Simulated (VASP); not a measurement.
A run of VASP 6.6.1:

INCAR

```
SYSTEM = Mg5O
PREC = Accurate ; ENCUT = 600
EDIFF = 1E-7 ; ISMEAR = 0
SIGMA = 0.2 ; LREAL = .False.
LASPH = .True. ; NELM = 120
ALGO = Normal ; ISIF = 3
LWAVE = .False. ; LCHARG = .False.
GGA = PE ; IBRION = 2
NSW = 36 ; EDIFFG = -0.08
GGA_COMPAT = .False. ; NELMIN = 4
```

The input KPOINTS:

```
regular mesh
0
Gamma
  4 4 4
  0 0 0
```

POSCAR

```
Mg5O
1.0
    2.8087070600      1.6216077800      3.9502710700
   -2.8087070600      1.6216077800      3.9502710700
    0.0000000000     -3.2432155600      3.9502710700
Mg O
5 1
Direct
    0.5000000000      0.5000000000      0.0000000000
    0.0000000000      0.5000000000      0.5000000000
    0.5000000000      0.0000000000      0.5000000000
    0.7890801100      0.7890801100      0.7890801100
    0.2109198900      0.2109198900      0.2109198900
    0.5000000000      0.5000000000      0.5000000000
```

Potentials or basis: VASP PAW PBE potentials, release 64 (Mg, O).

Launch:

```sh
$ cat potpaw_PBE.64/Mg/POTCAR potpaw_PBE.64/O/POTCAR > POTCAR
$ mpirun -np 1 vasp_std > vasp.out
```

Hardware: 1 thread of Intel Xeon 8481C (shared host).

Problem. How long does it take, and how much memory?

Solution. It took 5.3 min on 1 thread of Intel Xeon 8481C (shared host), peak memory 0.28 GiB. Counts: scf iterations 126, k points 13, ion steps 12.
